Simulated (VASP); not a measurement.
Runs of VASP 6.6.1 on NaF. Symmetry: Fm-3m, No. 225, cubic system. The conventional cell has a = 4.594 Å, b = 4.594 Å, c = 4.594 Å, α = 90.00°, β = 90.00°, γ = 90.00°. Na (site symmetry m-3m) has 6 F at 2.30 Å within 3.0 Å. F (site symmetry m-3m) has 6 Na at 2.30 Å within 3.0 Å. 

```tsv
level	potentials or basis	k mesh	gap on the mesh (eV)	pressure (GPa)
PBE	VASP PAW PBE potentials, release 64 (Na_pv, F)	14 × 14 × 14	6.44	3.4
PBE	VASP PAW PBE potentials, release 64 (Na_pv, F)	8 × 8 × 8	6.44	3.4
PBE	VASP PAW PBE potentials, release 64 (Na_pv, F)	20 × 20 × 20	6.44	3.4
PBE	VASP PAW PBE potentials, release 64 (Na_pv, F)	12 × 12 × 12	6.44	3.4
LDA	VASP PAW LDA potentials, release 64 (Na_pv, F)	4 × 4 × 4	6.09	(a)
```

Alike in all rows: task single point; no spin polarisation; cell as given; cutoff (eV) 600; smearing gaussian 0.01 eV.

**Question.** Fill in the values left out.

**Answer.** (a) -3.4.

Caveats: some runs use coarse meshes; the cell stands under pressure (at least some runs).

A k mesh can miss the band edges.

Wall-clock times with 2 atoms in the input: LDA single point, 4.2 s; PBE single point (4 runs), 12 s to 2 min each. They ran on one MPI rank of Intel Xeon (Emerald Rapids) or Intel Xeon 8481C. Launch command: `mpirun -np 1 vasp_std > vasp.out`. This isn't a like-for-like benchmark. The hosts were shared with other jobs.
